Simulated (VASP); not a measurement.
Input of a VASP 6.6.1 run:

Contents of INCAR:

```
SYSTEM = TiTe
PREC = Accurate
ENCUT = 500
EDIFF = 1E-6
ISMEAR = -1
SIGMA = 0.05
LREAL = .FALSE.
LASPH = .TRUE.
NELM = 120
ALGO = Normal
ISIF = 2
LWAVE = .FALSE.
LCHARG = .FALSE.
GGA = PE
NBANDS = 16
GGA_COMPAT = .FALSE.
```

File KPOINTS:

```
regular mesh
0
G
  7 7 7
  0 0 0
```

POSCAR

```
TiTe
1.0
    3.5820182782      0.0000000000      0.0000000000
    0.0000000000      3.5820182782      0.0000000000
    0.0000000000      0.0000000000      3.5820182782
Ti Te
1 1
Direct
    0.0000000000      0.0000000000      0.0000000000
    0.5000000000      0.5000000000      0.5000000000
```

Potentials or basis: VASP PAW PBE potentials, release 64 (Ti_sv, Te).

Run with:

```bash
$ cat potpaw_PBE.64/Ti_sv/POTCAR potpaw_PBE.64/Te/POTCAR > POTCAR
$ mpirun -np 1 vasp_std > vasp.out
```

Problem. Predict the band gap on the k mesh.

Solution. Zero (bands 9 and 10 overlap by 1.76 eV).

Problem. Predict the pressure.

Solution. -9.3 GPa.

Caveat: the cell stands under tension; spin-orbit coupling is left out, which moves the levels of the heavy elements.

Timing: the PBE single point behind this (2 atoms in its input) took 16 s of wall time on one MPI rank of Intel Xeon Platinum 8259CL (Skylake/Cascade Lake). The host was shared with other jobs.
